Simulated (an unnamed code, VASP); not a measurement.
**Ta2N: VASP beside the unnamed code**

INCAR

```
PREC     = Accurate       # precision mode
ENCUT    = 520            # plane-wave cutoff, eV
EDIFF    = 1E-7           # SCF threshold, eV
ISMEAR   = 0              # smearing method
SIGMA    = 0.15           # smearing width, eV
LREAL    = False          # projectors in reciprocal space
LASPH    = True           # aspherical terms in the spheres
NELM     = 80             # most SCF steps
ALGO     = Normal         # electronic algorithm
ISIF     = 2              # what is computed and relaxed
LWAVE    = False          # write WAVECAR
LCHARG   = False          # write CHGCAR
GGA      = CA             # functional
NBANDS   = 20             # bands
```

The input KPOINTS:

```
regular mesh
0
Gamma
  15 15 8
```

POSCAR

```
Ta2N
1.0
    3.0618406011     -0.2143288420      0.0000000000
   -1.7165345226      2.7587961639      0.0000000000
    0.0000000000      0.0000000000      5.1222640622
Ta N
2 1
Direct
    0.6666666667      0.3333333333      0.7466885012
    0.3333333333      0.6666666667      0.2533114988
    0.0000000000      0.0000000000      0.0000000000
```

Input for the unnamed code:

```yaml
crystal:
  lattice:
    - [3.0618406011, -0.214328842, 0.0]
    - [-1.7165345226, 2.7587961639, 0.0]
    - [0.0, 0.0, 5.1222640622]
  atoms:
    - { symbol: Ta, position: [0.6666666667, 0.3333333333, 0.7466885012] }
    - { symbol: Ta, position: [0.3333333333, 0.6666666667, 0.2533114988] }
    - { symbol: "N", position: [0.0, 0.0, 0.0] }
basis:
  ecutwfc: 520.0
kpoints:
  mp_grid: { grid: [15, 15, 8] }
hamiltonian:
  xc: lda
  pseudopotentials: { kind: paw, paw: { folder: soft_1 } }
scf:
  occupations: { method: gaussian, width: 0.15 }
output:
  forces: true
  stress: true
  eigenvalues: true
  write_density: true
  write_potential: true
  elf: true
  volumetric_format: npy
```

Change from the starting cell: engineering shear strain xy -0.1400, normal strain along z +0.0700.

Alike in both runs: task single point; functional LDA; k mesh 15 × 15 × 8; occupations gaussian, width 0.15 eV; no spin polarisation.

|  | VASP | unnamed code |
| --- | --- | --- |
| version | VASP 6.6.1 | unnamed code |
| potentials or method | VASP PAW LDA potentials, release 64 (Ta_pv, N), cutoff 520 eV | scalar-relativistic, plane waves, PAW |
| valence electrons in the cell | 27 | 31 |

The unnamed code gave:

| Item | Value |
| --- | --- |
| gap on the k mesh at the Fermi level (eV) | none |
| pressure (GPa) | -13.9 |
| traceless stress, the component that is largest in VASP (GPa) | 18.81 |
| rms of the force components (eV/Å) | 0.194 |

Problem. Which values does VASP return?

Solution. gap on the k mesh at the Fermi level (eV): none; pressure (GPa): -12.7; traceless stress, the component that is largest in VASP (GPa): 18.94; rms of the force components (eV/Å): 0.217.

LDA's correlation is that of Perdew and Zunger in VASP and of Perdew and Wang (1992) in the unnamed code. Atom by atom the forces differ by 0.023 eV/Å (rms over components). A gap of «none» marks a metal or a gap that the smearing closes. VASP's potentials hold 27 valence electrons a cell and the unnamed code's 31, so a difference there can come from the potentials and not from the codes.

Spin-orbit coupling is off throughout.

How long it took:

|  | VASP | unnamed code |
| --- | --- | --- |
| wall time | not given | 59 s |
| run on | 1 core | 2 threads |
| processor | Intel Xeon 6975P-C (Granite Rapids) | Arm Neoverse N1 |
| launch command | `mpirun -np 1 vasp_std > vasp.out` | `dft run input.yaml --threads 2 --pin off --max-ram 4096MiB --backend cpu --events-out ev --progress --plain --runs-dir out` |

Each time is that of a single run on a shared host, so it is rough. A time includes anything else that the run computed. The unnamed code was a development build.
